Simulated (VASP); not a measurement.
A run of VASP 6.6.1 is set up as follows.

INCAR

```
SYSTEM = TeAs
  PREC = Accurate
  ENCUT = 500
  EDIFF = 1E-6
  ISMEAR = 0
  SIGMA = 0.1
  LREAL = .FALSE.
  LASPH = .TRUE.
  NELM = 120
  ALGO = Normal
  ISIF = 2
  LWAVE = .FALSE.
  LCHARG = .FALSE.
  NBANDS = 12
  GGA_COMPAT = .FALSE.
```

Contents of KPOINTS:

```
Automatic mesh
0
G
  12 12 12
  0 0 0
```

POSCAR

```
TeAs
1.0
    0.0000000000      2.9074058491      2.9074058491
    2.9074058491      0.0000000000      2.9074058491
    2.9074058491      2.9074058491      0.0000000000
Te As
1 1
Direct
    0.5000000000      0.5000000000      0.5000000000
    0.0000000000      0.0000000000      0.0000000000
```

Potentials or basis: VASP PAW LDA potentials, release 64 (Te, As).

Run with:

```sh
$ cat potpaw_LDA.64/Te/POTCAR potpaw_LDA.64/As/POTCAR > POTCAR
$ mpirun -np 1 vasp_std > vasp.out
```

(1) Predict the pressure.

(2) Predict the band gap on the k mesh.

Results:

(1) 0.1 GPa.

(2) zero (an odd number of electrons rules out a gap without spin polarisation).

Caveat: spin-orbit coupling is left out, which moves the levels of the heavy elements; an odd number of electrons without spin polarisation forces a metal; a magnetic or distorted state may lie lower.

Run time: the LDA single point behind this (2 atoms in its input) needed 37 s on one MPI rank of Intel Xeon 8481C. The host was shared with other jobs.
